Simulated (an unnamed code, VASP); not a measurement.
## Two plane-wave programs on Sn

```xyz
1
Lattice="-1.6932 1.7432 2.3383 1.6932 -1.7432 2.3383 1.7598 1.8079 -2.3383" Properties=species:S:1:pos:R:3 pbc="T T T"
Sn    0.0000    0.0000    0.0000
```

Change from the starting cell: strain +0.0375 x Voigt [0, 0, 0, 0, 0, 1], atoms carried along.

Alike in both runs: task single point; functional PBEsol; k mesh 20 × 20 × 20; occupations gaussian, width 0.15 eV; no spin polarisation.

```csv
,VASP,unnamed code
version,VASP 6.6.1,unnamed code
potentials or method,"VASP PAW PBE potentials, release 64 (Sn_d)","scalar-relativistic, plane waves, PAW"
plane-wave cutoff (eV),520,420
valence electrons in the cell,14,14
```

```tsv
	VASP	unnamed code	unnamed code less VASP
gap on the k mesh at the Fermi level (eV)	none	none	-
pressure (GPa)	-3.7	-3.6	+0.07
traceless stress, the component that is largest in VASP (GPa)	-0.30	-0.30	-0.002
```

VASP's potentials were made for PBE, not for PBEsol. A gap of «none» marks a metal or a gap that the smearing closes. With one functional, cell and mesh, what is left measures potentials, basis and numerics.

How long it took:

|  | VASP | unnamed code |
| --- | --- | --- |
| wall time | not given | 75 s |
| run on | 1 core | 1 thread |
| processor | Intel Xeon Platinum 8488C (Sapphire Rapids) | Intel Xeon at 2.5 GHz (Skylake/Cascade Lake) |
| launch command | `mpirun -np 1 vasp_std > vasp.out` | `dft run input.yaml --threads 1 --pin off --max-ram 2560MiB --backend cpu --events-out ev --progress --plain --runs-dir out` |

Each run was timed once on a host shared with other jobs, which can slow it. A run may also have computed things that aren't shown. The unnamed code was a development build. These times show the scale of the cost.
